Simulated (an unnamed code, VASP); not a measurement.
Two plane-wave programs on Pt

```
Pt
1.0
     0.00000    1.96155    1.96155
     1.96155    0.00000    1.96155
     1.96155    1.96155    0.00000
Pt
1
Direct
  0.00000 0.00000 0.00000
```

Alike in both runs: task relaxation of cell and atoms; functional LDA; k mesh 14 × 14 × 14; occupations fermi-dirac, width 0.1 eV; no spin polarisation.

```csv
,VASP,unnamed code
version,VASP 6.6.1,unnamed code
potentials or method,"VASP PAW LDA potentials, release 64 (Pt), cutoff 600 eV","plane waves (420 eV) with PAW, scalar-relativistic"
valence electrons in the cell,10,18
```

VASP gave:

```
relaxed volume (Å³/atom)                                     : 14.81
relaxed cell length with the largest relative difference (Å) : 2.757
```

Task: Estimate the unnamed code's values.

Result: Relaxed volume (Å³/atom): 14.77; relaxed cell length with the largest relative difference (Å): 2.754.

LDA's correlation is that of Perdew and Zunger in VASP and of Perdew and Wang (1992) in the unnamed code. VASP's potentials hold 10 valence electrons a cell and the unnamed code's 18, so a difference there can come from the potentials and not from the codes.

Neither program's run includes spin-orbit coupling.
